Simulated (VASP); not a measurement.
**FeNi: single point with PBEsol**

The system is FeNi.

```
Fe Ni
1.0
     2.54219    0.00000    0.00000
     0.00000    2.54219    0.00000
     0.00000    0.00000    3.46934
Fe Ni
1 1
Direct
  0.00000 0.00000 0.00000
  0.50000 0.50000 0.50000
```

This cell differs from its parent crystal: biaxial strain in the a-b plane: +3.0 %.

```yaml
Program: VASP 6.6.1
Task: single point
Functional: PBEsol
Potentials_or_basis: VASP PAW PBE potentials, release 64 (Fe, Ni)
Cutoff: 520 eV
k_mesh: 16 × 16 × 12
Occupations: gaussian, width 0.1 eV
Spin: collinear spin, ferromagnetic start
Starting_moments: "[2.79, 0.75] μB"
```

| Property | Result |
| --- | --- |
| Pressure | -7.2 GPa |
| Net moment | 3.28 μB per cell |
| Site moments | Fe +2.63; Ni +0.65 μB |
| Valence electrons inside the program's atomic spheres | Fe 7.18; Ni 9.37 |

Stress tensor (GPa, compression positive):
```
-9.11  0.00  0.00
 0.00 -9.11  0.00
 0.00  0.00 -3.34
```

Levels at points of the mesh, in eV from the Fermi level:
Spin up:
| k point | band 8 | band 9 | band 10 | band 11 | band 12 | band 13 | band 14 | band 15 |
| --- | --- | --- | --- | --- | --- | --- | --- | --- |
| (0.00, 0.00, 0.00) | -1.49 | -0.72 | -0.47 | -0.47 | 2.88 | 9.87 | 13.88 | 13.88 |
| (0.50, 0.00, 0.00) | -1.89 | -1.55 | -1.51 | 0.53 | 1.14 | 11.77 | 11.79 | 12.81 |
| (0.50, 0.50, 0.00) | -0.42 | -0.42 | -0.25 | 2.07 | 2.07 | 8.73 | 9.14 | 14.27 |
| (0.00, 0.00, 0.50) | -1.78 | -1.75 | -1.75 | -1.18 | -1.16 | 18.35 | 18.35 | 18.76 |
| (0.50, 0.00, 0.50) | -0.69 | -0.66 | -0.59 | -0.44 | -0.34 | 5.62 | 6.11 | 21.15 |
| (0.50, 0.50, 0.50) | -1.63 | -0.84 | -0.24 | 7.65 | 7.65 | 7.69 | 7.69 | 9.48 |
Spin down:
```
           k point  band 6  band 7  band 8  band 9  band 10  band 11
(0.00, 0.00, 0.00)   -0.78   -0.59    0.44    1.65     1.65     1.94
(0.50, 0.00, 0.00)   -1.28   -0.97   -0.84    0.68     1.13     1.34
(0.50, 0.50, 0.00)    0.63    1.47    1.47    1.67     2.20     2.20
(0.00, 0.00, 0.50)   -1.06   -1.06   -0.51    0.43     0.76     0.76
(0.50, 0.00, 0.50)   -0.46   -0.38   -0.18    0.41     1.44     1.61
(0.50, 0.50, 0.50)   -1.64   -0.79    0.20    1.21     2.34     8.25
```

Wall time 3.8 min on 1 thread of Intel(R) Xeon(R) Platinum 8375C CPU @ 2.90GHz (Ice Lake), on a shared host, peak memory 0.32 GiB.

Caveat: the cell differs from its parent crystal (biaxial strain in the a-b plane: +3.0 %); the stress differs along the axes, from -9 to -3 GPa; the PAW data sets were made with another functional, which shifts forces and pressure a little.
